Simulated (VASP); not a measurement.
The system is I.

```
I
1.0
     0.00000    2.57128    2.57128
     2.57128    0.00000    2.57128
     2.57128    2.57128    0.00000
I
1
Cartesian
  0.0000 0.0000 0.0000
```

```yaml
Program: VASP 6.6.1
Task: relaxation of cell and atoms
Functional: PBE
Potentials_or_basis: VASP PAW PBE potentials, release 64 (I)
Cutoff: 500 eV
k_mesh: 13 × 13 × 13
Occupations: fermi-dirac, width 0.08 eV
Spin: no spin polarisation
```

At the start: pressure 0.9 GPa; volume 34.00 Å³/atom.

Problem. Where does the relaxation end?

Solution. Over 3 steps the energy falls by 3.0 meV/atom and the volume is 35.18 Å³/atom (+3.5 %); space group Fm-3m (No. 225, to 0.1 Å) before and after.

Step by step:
| step | energy change (eV) | largest force (eV/Å) | pressure (GPa) | volume (Å³) |
| --- | --- | --- | --- | --- |
| 1 | 0.0000 | 0.0000 | 0.85 | 34.00 |
| 2 | -0.0028 | 0.0000 | 0.18 | 34.90 |
| 3 | -0.0030 | 0.0000 | -0.01 | 35.18 |

Final structure:
```yaml
crystal:
  lattice:
    - [0.00000, 2.60081, 2.60081]
    - [2.60081, 0.00000, 2.60081]
    - [2.60081, 2.60081, 0.00000]
  atoms:
    - { symbol: I, position: [0.00000, 0.00000, 0.00000] }
```

Caveat: an odd number of electrons without spin polarisation forces a metal; a magnetic or distorted state may lie lower.

Run time: the PBE cell relaxation behind this took 32 s (wall time) on one MPI rank of Intel Xeon (Emerald Rapids). Launch command: `mpirun -np 1 vasp_std > vasp.out`. The host was shared with other jobs.
